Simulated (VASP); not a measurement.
# La4NbO3 (P6/mmm) in VASP: single point with PBE

Aim: the single point of La4NbO3 with PBE.

All numbers are computed with VASP 6.6.1; they aren't measurements. Logs are shortened: lines on timing, memory, paths and dates and some standing lists are left out, and cuts for length are marked.

## 1. The cell of the first run

The structure is hexagonal, space group P6/mmm (No. 191). The conventional cell has a = 7.183 Å, b = 7.183 Å, c = 4.627 Å, α = 90.00°, β = 90.00°, γ = 120.00°. Within 3.1 Å of La (site symmetry mmm) lie 2 O at 2.31 Å. Within 3.1 Å of La (site symmetry 6/mmm) lie 2 Nb at 2.31 Å. Nb (site symmetry 6/mmm) has 2 La at 2.31 Å within 3.1 Å. O (site symmetry mmm) has 2 La at 2.31 Å within 3.1 Å.

The cell was generated, and may not be a known phase.

## 2. Single point, PBE

File INCAR:

```
ALGO     = Normal         # electronic algorithm
EDIFF    = 1E-6           # SCF threshold, eV
ENCUT    = 600            # plane-wave cutoff, eV
GGA      = PE             # functional
GGA_COMPAT= F            
ISIF     = 2              # what is computed and relaxed
ISMEAR   = 0              # smearing method
LASPH    = T              # aspherical terms in the spheres
LCHARG   = F              # write CHGCAR
LMAXMIX  = 6              # l up to which the mixer works
LREAL    = F              # projectors in reciprocal space
LWAVE    = F              # write WAVECAR
NBANDS   = 48             # bands
NELM     = 200            # most SCF steps
PREC     = Accurate       # precision mode
SIGMA    = 0.2            # smearing width, eV
```

File KPOINTS:

```
k-points
0
Gamma
  3 3 3
```

File POSCAR:

```
La4NbO3
1.0
    7.1831333708      0.0000000037      0.0000000000
   -3.5915666886      6.2207759760      0.0000000000
    0.0000000000      0.0000000000      4.6267302100
La Nb O
4 1 3
Direct
    0.5000000000      0.0000000000      0.5000000000
    0.0000000000      0.5000000000      0.5000000000
    0.5000000000      0.5000000000      0.5000000000
    0.0000000000      0.0000000000      0.0000000000
    0.0000000000      0.0000000000      0.5000000000
    0.5000000000      0.0000000000      0.0000000000
    0.0000000000      0.5000000000      0.0000000000
    0.5000000000      0.5000000000      0.0000000000
```

Potentials or basis: VASP PAW PBE potentials, release 64 (La, Nb_sv, O).

Run with:

```console
$ cat potpaw_PBE.64/La/POTCAR potpaw_PBE.64/Nb_sv/POTCAR potpaw_PBE.64/O/POTCAR > POTCAR
$ mpirun -np 1 vasp_std > vasp.out
```

OUTCAR:

```text
EDIFF = 1E-6
   ENCUT = 600
   GGA = PE
   ISIF = 2
   ISMEAR = 0
   LASPH = T
   LREAL = F
   NELM = 200
   PREC = Accurate

 ion  position               nearest neighbor table
   1  0.500  0.000  0.500-   6 2.31   6 2.31   3 3.59   3 3.59   2 3.59   2 3.59
   2  0.000  0.500  0.500-   7 2.31   7 2.31   1 3.59   1 3.59   3 3.59   3 3.59
   3  0.500  0.500  0.500-   8 2.31   8 2.31   1 3.59   1 3.59   2 3.59   2 3.59
   4  0.000  0.000  0.000-   5 2.31   5 2.31
   5  0.000  0.000  0.500-   4 2.31   4 2.31
   6  0.500  0.000  0.000-   1 2.31   1 2.31
   7  0.000  0.500  0.000-   2 2.31   2 2.31
   8  0.500  0.500  0.000-   3 2.31   3 2.31

  LATTYP: Found a hexagonal cell.
 ALAT       =     7.1831333708
 C/A-ratio  =     0.6441103027

  Lattice vectors:

 A1 = (   7.1831333708,   0.0000000037,   0.0000000000)
 A2 = (  -3.5915666886,   6.2207759760,   0.0000000000)
 A3 = (   0.0000000000,   0.0000000000,   4.6267302100)

Analysis of symmetry for initial positions (statically):
=====================================================================
 Subroutine PRICEL returns:
 Original cell was already a primitive cell.

 Routine SETGRP: Setting up the symmetry group for a
 hexagonal supercell.

 Subroutine GETGRP returns: Found 24 space group operations
 (whereof 24 operations were pure point group operations)
 out of a pool of 24 trial point group operations.

The static configuration has the point symmetry D_6h.

Analysis of symmetry for dynamics (positions and initial velocities):
=====================================================================
 Subroutine PRICEL returns:
 Original cell was already a primitive cell.

 Routine SETGRP: Setting up the symmetry group for a
 hexagonal supercell.

 Subroutine GETGRP returns: Found 24 space group operations
 (whereof 24 operations were pure point group operations)
 out of a pool of 24 trial point group operations.

The dynamic configuration has the point symmetry D_6h.

 Subroutine INISYM returns: Found 24 space group operations
 (whereof 24 operations are pure point group operations),
 and found     1 'primitive' translations

----------------------------------------------------------------------------------------

                                     Primitive cell

  volume of cell :     206.7439

  direct lattice vectors                    reciprocal lattice vectors
     7.183133371  0.000000004  0.000000000     0.139215012  0.080375825  0.000000000
    -3.591566689  6.220775976  0.000000000    -0.000000000  0.160751650  0.000000000
     0.000000000  0.000000000  4.626730210     0.000000000  0.000000000  0.216135360

  length of vectors
     7.183133371  7.183133371  4.626730210     0.160751650  0.160751650  0.216135360

  position of ions in fractional coordinates (direct lattice)
     0.500000000  0.000000000  0.500000000
     0.000000000  0.500000000  0.500000000
     0.500000000  0.500000000  0.500000000
     0.000000000  0.000000000  0.000000000
     0.000000000  0.000000000  0.500000000
     0.500000000  0.000000000  0.000000000
     0.000000000  0.500000000  0.000000000
     0.500000000  0.500000000  0.000000000

  ion indices of the primitive-cell ions
   primitive index   ion index
                 1           1
                 2           2
                 3           3
                 4           4
                 5           5
                 6           6
                 7           7
                 8           8

----------------------------------------------------------------------------------------

 KPOINTS: k-points

Automatic generation of k-mesh.
 Grid dimensions read from file:
 generate k-points for:    3    3    3

 Generating k-lattice:

  Cartesian coordinates                     Fractional coordinates (reciprocal lattice)
     0.046405004  0.026791942  0.000000000     0.333333333  0.000000000  0.000000000
    -0.000000000  0.053583883  0.000000000     0.000000000  0.333333333  0.000000000
     0.000000000  0.000000000  0.072045120     0.000000000  0.000000000  0.333333333

  Length of vectors
     0.053583883  0.053583883  0.072045120

  Shift w.r.t. Gamma in fractional coordinates (k-lattice)
     0.000000000  0.000000000  0.000000000

 Subroutine IBZKPT returns following result:
 ===========================================

 Found      6 irreducible k-points:

 Following reciprocal coordinates:
            Coordinates               Weight
  0.000000  0.000000  0.000000      1.000000
  0.333333 -0.000000  0.000000      6.000000
  0.333333  0.333333  0.000000      2.000000
  0.000000  0.000000  0.333333      2.000000
  0.333333 -0.000000  0.333333     12.000000
  0.333333  0.333333  0.333333      4.000000
   k-points           NKPTS =      6   k-points in BZ     NKDIM =      6   number of bands    NBANDS=     48
   number of dos      NEDOS =    301   number of ions     NIONS =      8
   total plane-waves  NPLWV = 144000
   dimension x,y,z NGX =    60 NGY =   60 NGZ =   40
   dimension x,y,z NGXF=   120 NGYF=  120 NGZF=   80
   ions per type =               4   1   3
   NGX,Y,Z   is equivalent  to a cutoff of  13.89, 13.89, 14.37 a.u.
   NGXF,Y,Z  is equivalent  to a cutoff of  27.77, 27.77, 28.75 a.u.
 SYSTEM =  unknown system
   PREC   = accura    normal or accurate (medium, high low for compatibility)
   ISTART =      0    job   : 0-new  1-cont  2-samecut
   ICHARG =      2    charge: 1-file 2-atom 10-const
   ISPIN  =      1    spin polarized calculation?
   LNONCOLLINEAR =      F non collinear calculations
   LSORBIT =      F    spin-orbit coupling
   LASPH  =      T    aspherical Exc in radial PAW
   ENCUT  =  600.0 eV  44.10 Ry    6.64 a.u.  14.35 14.35  9.24*2*pi/ulx,y,z
   NELM   =    200;   NELMIN=  2; NELMDL= -5     # of ELM steps
   EDIFF  = 0.1E-05   stopping-criterion for ELM
   LREAL  =      F    real-space projection
   EDIFFG = 0.1E-04   stopping-criterion for IOM
   NSW    =      0    number of steps for IOM
   IBRION =     -1    ionic relax: 0-MD 1-quasi-New 2-CG
   NFREE  =      0    steps in history (QN), initial steepest desc. (CG)
   ISIF   =      2    stress and relaxation
   ISYM   =      2    0-nonsym 1-usesym 2-fastsym
   POTIM  = 0.5000    time-step for ionic-motion
   TEBEG  =    0.0;   TEEND  =   0.0 temperature during run
   PSTRESS=    0.0 pullay stress
   NELECT =      75.0000    total number of electrons
   NUPDOWN=      -1.0000    fix difference up-down
   EMIN   =  10.00;   EMAX   =-10.00  energy-range for DOS
   EFERMI =   0.00;   METHOD = LEGACY
   ISMEAR =     0;   SIGMA  =   0.20  broadening in eV -4-tet -1-fermi 0-gaus
   EFERMI_NEDOS =   21; number of points for ismear=-14 and -15
   IALGO  =     38    algorithm
   IMIX   =      4    mixing-type and parameters
     AMIX     =   0.40;   BMIX     =  1.00
     AMIX_MAG =   1.60;   BMIX_MAG =  1.00
  volume/ion in A,a.u.               =      25.84       174.40
  Fermi-wavevector in a.u.,A,eV,Ry     =   1.167574  2.206395 18.547853  1.363229
  Thomas-Fermi vector in A             =   2.304072
   LORBIT       =      0    0 simple, 1 ext, 2 COOP (PROOUT), +10 PAW based schemes
   GGA     = PE    functional components
   LHFCALC =     F    Hartree Fock is set to
   AEXX    =    0.0000 exact exchange contribution
   IVDW    =     0    specifies the selected vdW correction
   LEPSILON=     F    determine dielectric tensor
   LRPA    =     F    only Hartree local field effects (RPA)
 non-spin polarized calculation
 Gauss-broadening in eV      SIGMA  =   0.20
  energy-cutoff  :      600.00
  volume of cell :      206.74
 maximum number of plane-waves:      6918
 NGX is ok and might be reduce to    60

 number of electron      74.9999992 magnetization

 Free energy of the ion-electron system (eV)
  ---------------------------------------------------
  ext. energy  EPLUGINS =         0.00000000
  ---------------------------------------------------
  free energy    TOTEN  =       -52.52949485 eV

  energy without entropy =      -52.36826027  energy(sigma->0) =      -52.44887756

 E-fermi :   5.7812     XC(G=0):  -9.3312

 val. band max:        5.7685921931   @ k =   0.3333  -0.0000   0.3333
 cond. band min:       5.8439163643   @ k =   0.3333   0.3333   0.3333
 fundamental gap:      0.0753241713
 Fermi energy:         5.7812307910

 k-point     1 :       0.0000    0.0000    0.0000
  band No.  band energies     occupation
      1     -47.8495      2.00000
      2     -26.1303      2.00000
      3     -25.9637      2.00000
      4     -25.9637      2.00000
      5     -25.8097      2.00000
      6     -25.1540      2.00000
[... 40 lines left out ...]
     47       8.6525      0.00000
     48       8.6641      0.00000

 k-point     2 :       0.3333   -0.0000    0.0000
  band No.  band energies     occupation
      1     -47.8495      2.00000
      2     -26.0964      2.00000
      3     -26.0000      2.00000
      4     -25.9643      2.00000
      5     -25.8103      2.00000
      6     -25.1540      2.00000
[... 40 lines left out ...]
     47       8.4826      0.00000
     48       8.5636      0.00000

 k-point     3 :       0.3333    0.3333    0.0000
  band No.  band energies     occupation
      1     -47.8495      2.00000
      2     -26.0489      2.00000
      3     -26.0489      2.00000
      4     -25.9646      2.00000
      5     -25.8104      2.00000
      6     -25.1540      2.00000
[... 40 lines left out ...]
     47       8.4228      0.00000
     48       8.5572      0.00000

 k-point     4 :       0.0000    0.0000    0.3333
  band No.  band energies     occupation
      1     -47.8490      2.00000
      2     -27.1214      2.00000
      3     -26.1142      2.00000
      4     -25.9493      2.00000
      5     -25.9493      2.00000
      6     -23.9683      2.00000
[... 40 lines left out ...]
     47       8.3424      0.00000
     48       8.5820      0.00000

 k-point     5 :       0.3333   -0.0000    0.3333
  band No.  band energies     occupation
      1     -47.8490      2.00000
      2     -27.1214      2.00000
      3     -26.0812      2.00000
      4     -25.9853      2.00000
      5     -25.9499      2.00000
      6     -23.9675      2.00000
[... 40 lines left out ...]
     47       8.5628      0.00000
     48       8.5921      0.00000

 k-point     6 :       0.3333    0.3333    0.3333
  band No.  band energies     occupation
      1     -47.8490      2.00000
      2     -27.1213      2.00000
      3     -26.0343      2.00000
      4     -26.0343      2.00000
      5     -25.9495      2.00000
      6     -23.9659      2.00000
[... 40 lines left out ...]
     47       8.6543      0.00000
     48       8.7062      0.00000

------------------------ aborting loop because EDIFF is reached ----------------------------------------

  FORCE on cell =-STRESS in cart. coord.  units (eV):
  Direction    XX          YY          ZZ          XY          YZ          ZX
  --------------------------------------------------------------------------------------
  -------------------------------------------------------------------------------------
  Total        0.6458953      0.6458953     -0.3637896      0.0000000     -0.0000000      0.0000000
  in kB        5.0054146      5.0054146     -2.8192149      0.0000000     -0.0000000      0.0000000
  external PRESSURE =       2.3972048 kB  Pullay stress =       0.0000000 kB

 VOLUME and BASIS-vectors are now :
 -----------------------------------------------------------------------------
  energy-cutoff  :      600.00
  volume of cell :      206.74
      direct lattice vectors                 reciprocal lattice vectors
     7.183133371  0.000000004  0.000000000     0.139215012  0.080375825  0.000000000
    -3.591566689  6.220775976  0.000000000    -0.000000000  0.160751650  0.000000000
     0.000000000  0.000000000  4.626730210     0.000000000  0.000000000  0.216135360

 POSITION                                       TOTAL-FORCE (eV/Angst)
 -----------------------------------------------------------------------------------
      3.59157      0.00000      2.31337        -0.000000      0.000000      0.000000
     -1.79578      3.11039      2.31337         0.000000      0.000000      0.000000
      1.79578      3.11039      2.31337        -0.000000      0.000000      0.000000
      0.00000      0.00000      0.00000         0.000000      0.000000      0.000000
      0.00000      0.00000      2.31337        -0.000000      0.000000      0.000000
      3.59157      0.00000      0.00000        -0.000000      0.000000      0.000000
     -1.79578      3.11039      0.00000        -0.000000      0.000000      0.000000
      1.79578      3.11039      0.00000         0.000000      0.000000      0.000000
 -----------------------------------------------------------------------------------
    total drift:                                0.000000     -0.000000     -0.000000

  FREE ENERGIE OF THE ION-ELECTRON SYSTEM (eV)
  ---------------------------------------------------
  free  energy   TOTEN  =       -52.5294948507 eV

  energy  without entropy=      -52.3682602712  energy(sigma->0) =      -52.44887756
```

It took 2.5 min on 1 thread of Intel Xeon 8481C, shared host; peak memory 0.4 GiB.

What came out:

```yaml
Free_energy: -52.5295 eV
Pressure: 0.2 GPa
Band_gap_on_the_k_mesh: zero (an odd number of electrons rules out a gap without spin polarisation)
```

Caveat: the k points lie up to 0.45 Å⁻¹ apart, too coarse for converged energies and pressures of a metal; spin-orbit coupling is left out, which moves the levels of the heavy elements.

The gap in the log of VASP goes by the Fermi energy; the results here count the filled bands.